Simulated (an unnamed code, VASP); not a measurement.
## One calculation of HfO2, two programs

The input INCAR:

```
PREC = Accurate ; ENCUT = 520
EDIFF = 1E-6 ; ISMEAR = -1
SIGMA = 0.05 ; LREAL = False
LASPH = True ; NELM = 80
ALGO = Normal ; ISIF = 2
LWAVE = False ; LCHARG = False
GGA = PE ; IVDW = 13
NBANDS = 56
```

File KPOINTS:

```
regular mesh
0
Gamma
  5 5 5
```

Contents of POSCAR:

```
HfO2
1.0
    5.2183784252      0.0000000000      0.0000000000
    0.0000000000      5.2874062132      0.0000000000
   -0.8755038659      0.0000000000      5.3161257910
Hf O
4 8
Direct
    0.2755000000      0.4603000000      0.7080000000
    0.7245000000      0.9603000000      0.7920000000
    0.7245000000      0.5397000000      0.2920000000
    0.2755000000      0.0397000000      0.2080000000
    0.0742000000      0.1684000000      0.8467000000
    0.9258000000      0.6684000000      0.6533000000
    0.9258000000      0.8316000000      0.1533000000
    0.0742000000      0.3316000000      0.3467000000
    0.4487000000      0.7419000000      0.9801000000
    0.5513000000      0.2419000000      0.5199000000
    0.5513000000      0.2581000000      0.0199000000
    0.4487000000      0.7581000000      0.4801000000
```

The input input.yaml:

```yaml
crystal:
  lattice:
    - [5.2183784252, 0.0, 0.0]
    - [0.0, 5.2874062132, 0.0]
    - [-0.8755038659, 0.0, 5.316125791]
  atoms:
    - { symbol: Hf, position: [0.2755, 0.4603, 0.708] }
    - { symbol: Hf, position: [0.7245, 0.9603, 0.792] }
    - { symbol: Hf, position: [0.7245, 0.5397, 0.292] }
    - { symbol: Hf, position: [0.2755, 0.0397, 0.208] }
    - { symbol: O, position: [0.0742, 0.1684, 0.8467] }
    - { symbol: O, position: [0.9258, 0.6684, 0.6533] }
    - { symbol: O, position: [0.9258, 0.8316, 0.1533] }
    - { symbol: O, position: [0.0742, 0.3316, 0.3467] }
    - { symbol: O, position: [0.4487, 0.7419, 0.9801] }
    - { symbol: O, position: [0.5513, 0.2419, 0.5199] }
    - { symbol: O, position: [0.5513, 0.2581, 0.0199] }
    - { symbol: O, position: [0.4487, 0.7581, 0.4801] }
hamiltonian:
  xc: pbe
  pseudopotentials: { kind: paw }
  dispersion: d4
kpoints:
  mp_grid: { grid: [5, 5, 5] }
scf:
  occupations: { method: fermi_dirac, width: 0.05 }
output:
  forces: true
  stress: true
  eigenvalues: true
```

Alike in both runs: task single point; functional PBE; dispersion D4; k mesh 5 × 5 × 5; occupations fermi-dirac, width 0.05 eV; no spin polarisation.

|  | VASP | unnamed code |
| --- | --- | --- |
| version | VASP 6.6.1 | unnamed code |
| potentials or method | VASP PAW PBE potentials, release 64 (Hf_pv, O) | unnamed-code PAW |
| plane-wave cutoff (eV) | 520 | 420 |
| valence electrons in the cell | 88 | 152 |

The unnamed code gave:

| Item | Value |
| --- | --- |
| gap on the k mesh at the Fermi level (eV) | 4.00 |
| least direct gap on the mesh (eV) | 4.08 |
| pressure (GPa) | -10.1 |
| traceless stress, the component that is largest in VASP (GPa) | -0.99 |
| rms of the force components (eV/Å) | 0.140 |

Task: What did VASP give for the same quantities?

Result: gap on the k mesh at the Fermi level (eV): 3.96; least direct gap on the mesh (eV): 4.03; pressure (GPa): -12.9; traceless stress, the component that is largest in VASP (GPa): -1.03; rms of the force components (eV/Å): 0.153.

Atom by atom the forces differ by 0.031 eV/Å (rms over components). VASP's potentials hold 88 valence electrons a cell and the unnamed code's 152, so a difference there can come from the potentials and not from the codes.

Neither program's run includes spin-orbit coupling. Noted on the unnamed code's run: odd divisions of the mesh miss points on the zone boundary, where band edges often lie, so the gap on the mesh can be too wide.

Time and hardware:

- unnamed code: 11 s of wall time on 2 threads of an Intel Xeon at 2.6 GHz (Ice Lake), started by `dft run input.yaml --threads 2 --pin off --max-ram 5120MiB --backend cpu --events-out ev --progress --plain --runs-dir out`.

Each time is that of a single run on a shared host, so it is rough. A run may also have computed things that aren't shown. The unnamed code was a development build. These times show the scale of the cost.
